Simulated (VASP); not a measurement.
# Sb2Te2O3 (R-3m) in VASP: a series of runs

The runs below take Sb2Te2O3 through single point, relaxation of cell and atoms, with PBE.

All numbers are computed with VASP 6.6.1; they aren't measurements. Logs are shortened: lines on timing, memory, paths and dates and some standing lists are left out, and cuts for length are marked.

## Step 1: The cell of the first run

It takes space group R-3m (No. 166, trigonal). Conventional cell: a = 6.635 Å, b = 6.635 Å, c = 12.286 Å, α = 90.00°, β = 90.00°, γ = 120.00°. Within 2.8 Å of Sb (site symmetry 3m) lie 3 O at 2.13 Å. Within 3.7 Å of Te (site symmetry -3m) lie 6 O at 2.80 Å and 2 Sb at 2.97 Å. Within 4.6 Å of Te (site symmetry -3m) lie 8 Sb at 3.17 to 3.94 Å and 12 O at 3.32 to 4.52 Å and 6 Te at 4.34 Å. Within 2.9 Å of O (site symmetry 2/m) lie 2 Sb at 2.13 Å and 2 Te at 2.80 Å.

The cell was generated, and may not be a known phase.

## Step 2: Single point, PBE

INCAR reads:

```
SYSTEM = Sb2Te2O3
PREC     = Accurate       ! precision mode
ENCUT    = 600            ! plane-wave cutoff, eV
EDIFF    = 1E-6           ! SCF threshold, eV
ISMEAR   = 0              ! smearing method
SIGMA    = 0.15           ! smearing width, eV
LREAL    = .FALSE.        ! projectors in reciprocal space
LASPH    = .TRUE.         ! aspherical terms in the spheres
NELM     = 120            ! most SCF steps
ALGO     = Normal         ! electronic algorithm
ISIF     = 2              ! what is computed and relaxed
LWAVE    = .FALSE.        ! write WAVECAR
LCHARG   = .FALSE.        ! write CHGCAR
GGA      = PE             ! functional
NBANDS   = 29             ! bands
GGA_COMPAT= .FALSE.
```

KPOINTS reads:

```
regular mesh
0
G
  2 2 2
  0 0 0
```

POSCAR reads:

```
Sb2Te2O3
1.0
    3.3175685997      1.9153991241      4.0953598201
   -3.3175685997      1.9153991241      4.0953598201
    0.0000000000     -3.8307982481      4.0953598201
Sb Te O
2 2 3
Direct
    0.7417684230      0.7417684230      0.7417684230
    0.2582315770      0.2582315770      0.2582315770
    0.5000000000      0.5000000000      0.5000000000
    0.0000000000      0.0000000000      0.0000000000
    0.5000000000      0.5000000000      0.0000000000
    0.0000000000      0.5000000000      0.5000000000
    0.5000000000      0.0000000000      0.5000000000
```

Potentials or basis: VASP PAW PBE potentials, release 64 (Sb, Te, O).

The run is started by

```
cat potpaw_PBE.64/Sb/POTCAR potpaw_PBE.64/Te/POTCAR potpaw_PBE.64/O/POTCAR > POTCAR
mpirun -np 1 vasp_std > vasp.out
```

OUTCAR:

```text
SYSTEM = Sb2Te2O3
   PREC = Accurate
   ENCUT = 600
   EDIFF = 1E-6
   ISMEAR = 0
   LREAL = .FALSE.
   LASPH = .TRUE.
   NELM = 120
   ISIF = 2
   GGA = PE

 ion  position               nearest neighbor table
   1  0.742  0.742  0.742-   5 2.13   6 2.13   7 2.13   3 2.97   4 3.17
   2  0.258  0.258  0.258-   5 2.13   6 2.13   7 2.13   3 2.97   4 3.17
   3  0.500  0.500  0.500-   5 2.80   5 2.80   7 2.80   6 2.80   7 2.80   6 2.80   1 2.97   2 2.97

   4  0.000  0.000  0.000-   1 3.17   2 3.17
   5  0.500  0.500  0.000-   1 2.13   2 2.13   3 2.80   3 2.80
   6  0.000  0.500  0.500-   1 2.13   2 2.13   3 2.80   3 2.80
   7  0.500  0.000  0.500-   1 2.13   2 2.13   3 2.80   3 2.80

  LATTYP: Found a trigonal (rhomboedric) cell.
 ALAT       =     5.6077613425
 COS(alpha) =     0.3000117106

  Lattice vectors:

 A1 = (   3.3175685997,   1.9153991241,   4.0953598201)
 A2 = (  -3.3175685997,   1.9153991241,   4.0953598201)
 A3 = (   0.0000000000,  -3.8307982481,   4.0953598201)

Analysis of symmetry for initial positions (statically):
=====================================================================
 Subroutine PRICEL returns:
 Original cell was already a primitive cell.

 Routine SETGRP: Setting up the symmetry group for a
 trigonal (rhombohedral) supercell.

 Subroutine GETGRP returns: Found 12 space group operations
 (whereof 12 operations were pure point group operations)
 out of a pool of 12 trial point group operations.

The static configuration has the point symmetry D_3d.

Analysis of symmetry for dynamics (positions and initial velocities):
=====================================================================
 Subroutine PRICEL returns:
 Original cell was already a primitive cell.

 Routine SETGRP: Setting up the symmetry group for a
 trigonal (rhombohedral) supercell.

 Subroutine GETGRP returns: Found 12 space group operations
 (whereof 12 operations were pure point group operations)
 out of a pool of 12 trial point group operations.

The dynamic configuration has the point symmetry D_3d.

 Subroutine INISYM returns: Found 12 space group operations
 (whereof 12 operations are pure point group operations),
 and found     1 'primitive' translations

----------------------------------------------------------------------------------------

                                     Primitive cell

  volume of cell :     156.1430

  direct lattice vectors                    reciprocal lattice vectors
     3.317568600  1.915399124  4.095359820     0.150712784  0.087014066  0.081392930
    -3.317568600  1.915399124  4.095359820    -0.150712784  0.087014066  0.081392930
     0.000000000 -3.830798248  4.095359820     0.000000000 -0.174028133  0.081392930

  length of vectors
     5.607761342  5.607761342  5.607761342     0.192121316  0.192121316  0.192121316

  position of ions in fractional coordinates (direct lattice)
     0.741768423  0.741768423  0.741768423
     0.258231577  0.258231577  0.258231577
     0.500000000  0.500000000  0.500000000
     0.000000000  0.000000000  0.000000000
     0.500000000  0.500000000  0.000000000
     0.000000000  0.500000000  0.500000000
     0.500000000  0.000000000  0.500000000

  ion indices of the primitive-cell ions
   primitive index   ion index
                 1           1
                 2           2
                 3           3
                 4           4
                 5           5
                 6           6
                 7           7

----------------------------------------------------------------------------------------

 KPOINTS: regular mesh

Automatic generation of k-mesh.
 Grid dimensions read from file:
 generate k-points for:    2    2    2

 Generating k-lattice:

  Cartesian coordinates                     Fractional coordinates (reciprocal lattice)
     0.075356392  0.043507033  0.040696465     0.500000000  0.000000000  0.000000000
    -0.075356392  0.043507033  0.040696465     0.000000000  0.500000000  0.000000000
     0.000000000 -0.087014066  0.040696465     0.000000000  0.000000000  0.500000000

  Length of vectors
     0.096060658  0.096060658  0.096060658

  Shift w.r.t. Gamma in fractional coordinates (k-lattice)
     0.000000000  0.000000000  0.000000000

 Subroutine IBZKPT returns following result:
 ===========================================

 Found      4 irreducible k-points:

 Following reciprocal coordinates:
            Coordinates               Weight
  0.000000  0.000000  0.000000      1.000000
  0.500000  0.000000  0.000000      3.000000
  0.500000  0.500000  0.000000      3.000000
  0.500000  0.500000  0.500000      1.000000
   k-points           NKPTS =      4   k-points in BZ     NKDIM =      4   number of bands    NBANDS=     29
   number of dos      NEDOS =    301   number of ions     NIONS =      7
   total plane-waves  NPLWV = 110592
   dimension x,y,z NGX =    48 NGY =   48 NGZ =   48
   dimension x,y,z NGXF=    96 NGYF=   96 NGZF=   96
   ions per type =               2   2   3
   NGX,Y,Z   is equivalent  to a cutoff of  14.23, 14.23, 14.23 a.u.
   NGXF,Y,Z  is equivalent  to a cutoff of  28.46, 28.46, 28.46 a.u.
 SYSTEM =  Sb2Te2O3
   PREC   = accura    normal or accurate (medium, high low for compatibility)
   ISTART =      0    job   : 0-new  1-cont  2-samecut
   ICHARG =      2    charge: 1-file 2-atom 10-const
   ISPIN  =      1    spin polarized calculation?
   LNONCOLLINEAR =      F non collinear calculations
   LSORBIT =      F    spin-orbit coupling
   LASPH  =      T    aspherical Exc in radial PAW
   ENCUT  =  600.0 eV  44.10 Ry    6.64 a.u.  11.20 11.20 11.20*2*pi/ulx,y,z
   NELM   =    120;   NELMIN=  2; NELMDL= -5     # of ELM steps
   EDIFF  = 0.1E-05   stopping-criterion for ELM
   LREAL  =      F    real-space projection
   EDIFFG = 0.1E-04   stopping-criterion for IOM
   NSW    =      0    number of steps for IOM
   IBRION =     -1    ionic relax: 0-MD 1-quasi-New 2-CG
   NFREE  =      0    steps in history (QN), initial steepest desc. (CG)
   ISIF   =      2    stress and relaxation
   ISYM   =      2    0-nonsym 1-usesym 2-fastsym
   POTIM  = 0.5000    time-step for ionic-motion
   TEBEG  =    0.0;   TEEND  =   0.0 temperature during run
   PSTRESS=    0.0 pullay stress
   NELECT =      40.0000    total number of electrons
   NUPDOWN=      -1.0000    fix difference up-down
   EMIN   =  10.00;   EMAX   =-10.00  energy-range for DOS
   EFERMI =   0.00;   METHOD = LEGACY
   ISMEAR =     0;   SIGMA  =   0.15  broadening in eV -4-tet -1-fermi 0-gaus
   EFERMI_NEDOS =   21; number of points for ismear=-14 and -15
   IALGO  =     38    algorithm
   IMIX   =      4    mixing-type and parameters
     AMIX     =   0.40;   BMIX     =  1.00
     AMIX_MAG =   1.60;   BMIX_MAG =  1.00
  volume/ion in A,a.u.               =      22.31       150.53
  Fermi-wavevector in a.u.,A,eV,Ry     =   1.039730  1.964805 14.708427  1.081039
  Thomas-Fermi vector in A             =   2.174274
   LORBIT       =      0    0 simple, 1 ext, 2 COOP (PROOUT), +10 PAW based schemes
   GGA     = PE    functional components
   LHFCALC =     F    Hartree Fock is set to
   AEXX    =    0.0000 exact exchange contribution
   IVDW    =     0    specifies the selected vdW correction
   LEPSILON=     F    determine dielectric tensor
   LRPA    =     F    only Hartree local field effects (RPA)
 non-spin polarized calculation
 Gauss-broadening in eV      SIGMA  =   0.15
  energy-cutoff  :      600.00
  volume of cell :      156.14
 maximum number of plane-waves:      5250
 NGX is ok and might be reduce to    48
   NGX = 23   NGY = 23   NGZ = 23

 number of electron      40.0000006 magnetization

 Free energy of the ion-electron system (eV)
  ---------------------------------------------------
  ext. energy  EPLUGINS =         0.00000000
  ---------------------------------------------------
  free energy    TOTEN  =       -30.86730773 eV

  energy without entropy =      -30.76208877  energy(sigma->0) =      -30.81469825

 E-fermi :   5.4767     XC(G=0):  -9.4374

 val. band max:        5.4551217767   @ k =   0.0000   0.0000   0.0000
 cond. band min:       5.5189635623   @ k =   0.0000   0.0000   0.0000
 fundamental gap:      0.0638417856
 Fermi energy:         5.4767252143

 k-point     1 :       0.0000    0.0000    0.0000
  band No.  band energies     occupation
      1     -13.8174      2.00000
      2     -12.9385      2.00000
      3     -12.9385      2.00000
      4      -5.7701      2.00000
      5      -5.2645      2.00000
      6      -4.7117      2.00000
      7      -1.2225      2.00000
      8      -0.7159      2.00000
      9      -0.7159      2.00000
     10      -0.4204      2.00000
     11       0.6184      2.00000
     12       0.6184      2.00000
     13       1.8960      2.00000
     14       1.8960      2.00000
     15       2.1608      2.00000
     16       2.7565      2.00000
     17       5.4551      1.16140
     18       5.5190      0.69046
     19       5.5190      0.69046
     20       5.5530      0.47195
     21       5.5530      0.47195
     22       6.2194      0.00000
     23       6.2194      0.00000
     24       6.2198      0.00000
     25       6.7368      0.00000
     26      10.4377      0.00000
     27      10.4377      0.00000
     28      10.9917      0.00000
     29      10.9917      0.00000

 k-point     2 :       0.5000    0.0000    0.0000
  band No.  band energies     occupation
      1     -13.5533      2.00000
      2     -13.2571      2.00000
      3     -12.9380      2.00000
      4      -5.5169      2.00000
      5      -5.2516      2.00000
      6      -4.3091      2.00000
      7      -3.4598      2.00000
      8      -0.6878      2.00000
      9      -0.1806      2.00000
     10       0.4346      2.00000
     11       0.8141      2.00000
     12       1.6346      2.00000
     13       1.6653      2.00000
     14       2.1204      2.00000
     15       2.4866      2.00000
     16       2.7970      2.00000
     17       4.0279      2.00000
     18       4.4758      2.00000
     19       4.8505      2.00000
     20       5.3637      1.71324
     21       5.8142      0.00146
     22       6.2104      0.00000
     23       7.8332      0.00000
     24       7.8515      0.00000
     25       8.3250      0.00000
     26       8.3792      0.00000
     27       8.7094      0.00000
     28      10.0897      0.00000
     29      12.3280      0.00000

 k-point     3 :       0.5000    0.5000    0.0000
  band No.  band energies     occupation
      1     -13.5040      2.00000
      2     -13.2650      2.00000
      3     -12.9616      2.00000
      4      -5.9555      2.00000
      5      -5.0745      2.00000
      6      -3.9177      2.00000
      7      -3.9042      2.00000
      8      -0.5821      2.00000
      9      -0.3082      2.00000
     10       1.1603      2.00000
     11       1.3513      2.00000
     12       1.5027      2.00000
     13       1.9081      2.00000
     14       2.1045      2.00000
     15       2.5111      2.00000
     16       3.1356      2.00000
     17       3.5268      2.00000
     18       4.1644      2.00000
     19       4.4900      2.00000
     20       4.8554      2.00000
     21       5.3765      1.65531
     22       6.2940      0.00000
     23       7.1141      0.00000
     24       7.9437      0.00000
     25       8.7344      0.00000
     26       8.7424      0.00000
     27       9.7047      0.00000
     28      10.7147      0.00000
     29      12.0080      0.00000

 k-point     4 :       0.5000    0.5000    0.5000
  band No.  band energies     occupation
      1     -13.7269      2.00000
      2     -12.9571      2.00000
      3     -12.9571      2.00000
      4      -6.5322      2.00000
      5      -5.1617      2.00000
      6      -4.6410      2.00000
      7      -1.4123      2.00000
      8      -0.9263      2.00000
      9      -0.9263      2.00000
     10       1.0396      2.00000
     11       1.5766      2.00000
     12       1.5766      2.00000
     13       1.9475      2.00000
     14       1.9475      2.00000
     15       2.7979      2.00000
     16       2.8880      2.00000
     17       3.1458      2.00000
     18       3.8726      2.00000
     19       3.8726      2.00000
     20       5.4496      1.20188
     21       5.4496      1.20188
     22       6.5570      0.00000
     23       7.6353      0.00000
     24       7.6353      0.00000
     25       8.7766      0.00000
     26       9.3575      0.00000
     27       9.3575      0.00000
     28      10.7019      0.00000
     29      12.5352      0.00000

------------------------ aborting loop because EDIFF is reached ----------------------------------------

  FORCE on cell =-STRESS in cart. coord.  units (eV):
  Direction    XX          YY          ZZ          XY          YZ          ZX
  --------------------------------------------------------------------------------------
  -------------------------------------------------------------------------------------
  Total       -0.3660461     -0.3660461      0.2281858     -0.0000000      0.0000000      0.0000000
  in kB       -3.7559846     -3.7559846      2.3414058     -0.0000000      0.0000000      0.0000000
  external PRESSURE =      -1.7235211 kB  Pullay stress =       0.0000000 kB

 VOLUME and BASIS-vectors are now :
 -----------------------------------------------------------------------------
  energy-cutoff  :      600.00
  volume of cell :      156.14
      direct lattice vectors                 reciprocal lattice vectors
     3.317568600  1.915399124  4.095359820     0.150712784  0.087014066  0.081392930
    -3.317568600  1.915399124  4.095359820    -0.150712784  0.087014066  0.081392930
     0.000000000 -3.830798248  4.095359820     0.000000000 -0.174028133  0.081392930

 POSITION                                       TOTAL-FORCE (eV/Angst)
 -----------------------------------------------------------------------------------
      0.00000      0.00000      9.11343         0.000000     -0.000000     -0.086613
      0.00000      0.00000      3.17265         0.000000      0.000000      0.086613
      0.00000      0.00000      6.14304        -0.000000     -0.000000     -0.000000
      0.00000      0.00000      0.00000         0.000000     -0.000000     -0.000000
      0.00000      1.91540      4.09536        -0.000000     -0.000000     -0.000000
     -1.65878     -0.95770      4.09536         0.000000     -0.000000     -0.000000
      1.65878     -0.95770      4.09536         0.000000     -0.000000     -0.000000
 -----------------------------------------------------------------------------------
    total drift:                                0.000000      0.000000     -0.000000

  FREE ENERGIE OF THE ION-ELECTRON SYSTEM (eV)
  ---------------------------------------------------
  free  energy   TOTEN  =       -30.8673077286 eV

  energy  without entropy=      -30.7620887675  energy(sigma->0) =      -30.81469825
```

It took 40 s on 1 thread of Intel Xeon 8481C, shared host; peak memory 0.32 GiB.

Results:

| Item | Value |
| --- | --- |
| Free energy | -30.8673 eV |
| Pressure | -0.2 GPa |
| Largest force | 0.087 eV/Å |
| Band gap on the k mesh | zero (bands 20 and 21 overlap by 0.18 eV) |

Forces on the atoms (eV/Å):
```
Sb   0.000  0.000 -0.087
Sb   0.000  0.000  0.087
Te   0.000  0.000  0.000
Te   0.000  0.000  0.000
O    0.000  0.000  0.000
O    0.000  0.000  0.000
O    0.000  0.000  0.000
```

Caveat: the k points lie up to 0.60 Å⁻¹ apart; semilocal functionals underestimate gaps, and a narrow one can read as zero; spin-orbit coupling is left out, which moves the levels of the heavy elements.

[end of part 1 of 2]

The gap in the log of VASP goes by the Fermi energy; the results here count the filled bands.